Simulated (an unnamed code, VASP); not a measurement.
# Te6Mo3H in VASP and in the unnamed code

Contents of INCAR:

```
SYSTEM = Te6Mo3H
PREC = Accurate
ENCUT = 400
EDIFF = 1E-6
ISMEAR = 0
SIGMA = 0.05
LREAL = .False.
LASPH = .True.
NELM = 120
ALGO = Normal
ISIF = 2
LWAVE = .False.
LCHARG = .False.
GGA = PS
IVDW = 12
NBANDS = 50
GGA_COMPAT = .False.
```

File KPOINTS:

```
Automatic mesh
0
Gamma
  9 9 2
  0 0 0
```

The input POSCAR:

```
Te6Mo3H
1.0
    3.4334342720      0.0000000000      0.0000000000
   -1.7167171360      2.9734413017      0.0000000000
    0.0000000000      0.0000000000     20.7704294686
Te Mo H
6 3 1
Direct
    0.0000000000      0.0000000000      0.9125759363
    0.3333333333      0.6666666667      0.5917818730
    0.3333333333      0.6666666667      0.2333053354
    0.3333333333      0.6666666667      0.7666946646
    0.3333333333      0.6666666667      0.4082181270
    0.0000000000      0.0000000000      0.0874240637
    0.0000000000      0.0000000000      0.6791511892
    0.0000000000      0.0000000000      0.3208488108
    0.3333333333      0.6666666667      0.0000000000
    0.1143568367     -0.4428215817      0.3356769680
```

Input for the unnamed code:

```yaml
crystal:
  lattice:
    - [3.433434272, 0.0, 0.0]
    - [-1.716717136, 2.9734413017, 0.0]
    - [0.0, 0.0, 20.7704294686]
  atoms:
    - { symbol: Te, position: [0.0, 0.0, 0.9125759363] }
    - { symbol: Te, position: [0.3333333333, 0.6666666667, 0.591781873] }
    - { symbol: Te, position: [0.3333333333, 0.6666666667, 0.2333053354] }
    - { symbol: Te, position: [0.3333333333, 0.6666666667, 0.7666946646] }
    - { symbol: Te, position: [0.3333333333, 0.6666666667, 0.408218127] }
    - { symbol: Te, position: [0.0, 0.0, 0.0874240637] }
    - { symbol: Mo, position: [0.0, 0.0, 0.6791511892] }
    - { symbol: Mo, position: [0.0, 0.0, 0.3208488108] }
    - { symbol: Mo, position: [0.3333333333, 0.6666666667, 0.0] }
    - { symbol: H, position: [0.1143568367, -0.4428215817, 0.335676968] }
basis:
  ecutwfc: 420
kpoints:
  mp_grid: { grid: [9, 9, 2] }
hamiltonian:
  xc: pbesol
  pseudopotentials: { kind: paw, paw: { folder: soft_1 } }
  dispersion: d3bj
scf:
  occupations: { method: gaussian, width: 0.05 }
output:
  forces: true
  stress: true
  eigenvalues: true
  write_density: true
  write_potential: true
  elf: true
  volumetric_format: npy
```

Alike in both runs: task single point; functional PBEsol; dispersion D3(BJ); k mesh 9 × 9 × 2; occupations gaussian, width 0.05 eV; no spin polarisation.

```csv
,VASP,unnamed code
version,VASP 6.6.1,unnamed code
potentials or method,"VASP PAW PBE potentials, release 64 (Te, Mo_sv, H)","scalar-relativistic, plane waves, PAW"
plane-wave cutoff (eV),400,420
valence electrons in the cell,79,139
```

```tsv
	VASP	unnamed code	unnamed code less VASP
gap on the k mesh at the Fermi level (eV)	none	none	-
pressure (GPa)	4.2	4.2	+0.01
traceless stress, the component that is largest in VASP (GPa)	2.86	2.71	-0.149
rms of the force components (eV/Å)	1.133	1.095	-0.0377
```

VASP's potentials were made for PBE, not for PBEsol, and the unnamed code warns of the same on its side. Atom by atom the forces differ by 0.040 eV/Å (rms over components). A gap of «none» marks a metal or a gap that the smearing closes. VASP's potentials hold 79 valence electrons a cell and the unnamed code's 139, so a difference there can come from the potentials and not from the codes.

Spin-orbit coupling is off throughout.

Time and hardware:

- unnamed code: 12 s of wall time on 4 threads of an AMD EPYC 9R45 (Zen 5), started by `dft run input.yaml --threads 4 --pin off --max-ram 8192MiB --backend cpu --events-out ev --progress --plain --runs-dir out`.

Each time is that of a single run on a shared host, so it is rough. A run may also have computed things that aren't shown. The unnamed code was a development build. These times show the scale of the cost.
